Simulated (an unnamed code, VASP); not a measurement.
## Two plane-wave programs on Sc3Al

The input INCAR:

```
ALGO = Fast ; EDIFF = 1E-6
ENCUT = 520 ; GGA = PS
ISIF = 2 ; ISMEAR = 0
LASPH = True ; LCHARG = False
LREAL = False ; LWAVE = False
NBANDS = 26 ; NELM = 100
PREC = Accurate ; SIGMA = 0.15
```

File KPOINTS:

```
k-points
0
Gamma
  12 12 12
```

Contents of POSCAR:

```
Sc3Al
1.0
    4.2435511487      0.0000000000      0.0000000000
    0.0000000000      4.2435511487      0.0000000000
    0.0000000000      0.0000000000      4.4404169237
Sc Al
3 1
Direct
    0.5000000000      0.0000000000      0.5000000000
    0.0000000000      0.5000000000      0.5000000000
    0.5000000000      0.5000000000      0.0000000000
    0.0000000000      0.0000000000      0.0000000000
```

Input for the unnamed code:

```yaml
crystal:
  lattice:
    - [4.2435511487, 0.0, 0.0]
    - [0.0, 4.2435511487, 0.0]
    - [0.0, 0.0, 4.4404169237]
  atoms:
    - { symbol: Sc, position: [0.5, 0.0, 0.5] }
    - { symbol: Sc, position: [0.0, 0.5, 0.5] }
    - { symbol: Sc, position: [0.5, 0.5, 0.0] }
    - { symbol: Al, position: [0.0, 0.0, 0.0] }
basis:
  ecutwfc: 420
kpoints:
  mp_grid: { grid: [12, 12, 12] }
hamiltonian:
  xc: pbesol
scf:
  occupations: { method: gaussian, width: 0.15 }
output:
  forces: true
  stress: true
  eigenvalues: true
```

Change from the starting cell: strain -0.030 along x and y, +0.015 along z, atoms carried along.

Alike in both runs: task single point; functional PBEsol; k mesh 12 × 12 × 12; occupations gaussian, width 0.15 eV; no spin polarisation.

|  | VASP | unnamed code |
| --- | --- | --- |
| version | VASP 6.6.1 | unnamed code |
| potentials or method | VASP PAW PBE potentials, release 64 (Sc_sv, Al) | scalar-relativistic, plane waves, PAW |
| plane-wave cutoff (eV) | 520 | 420 |
| valence electrons in the cell | 36 | 36 |

VASP gave:

```
gap on the k mesh at the Fermi level (eV)                     : none
pressure (GPa)                                                : 3.5
traceless stress, the component that is largest in VASP (GPa) : -2.25
```

Q: What did the unnamed code give for the same quantities?

A: gap on the k mesh at the Fermi level (eV): none; pressure (GPa): 3.4; traceless stress, the component that is largest in VASP (GPa): -2.24.

VASP's potentials were made for PBE, not for PBEsol. A gap of «none» marks a metal or a gap that the smearing closes.

Cost of the runs:

|  | unnamed code | VASP |
| --- | --- | --- |
| wall time | 9 s | not given |
| run on | 2 threads | 1 core |
| processor | Arm Neoverse V2 | AMD EPYC 7R13 (Zen 3) |
| launch command | `dft run input.yaml --threads 2 --pin off --max-ram 5120MiB --backend cpu --events-out ev --progress --plain --runs-dir out` | `mpirun -np 1 vasp_std > vasp.out` |

Each run was timed once on a shared host, so it is rough. A run may also have computed things that aren't shown. The unnamed code was a development build.
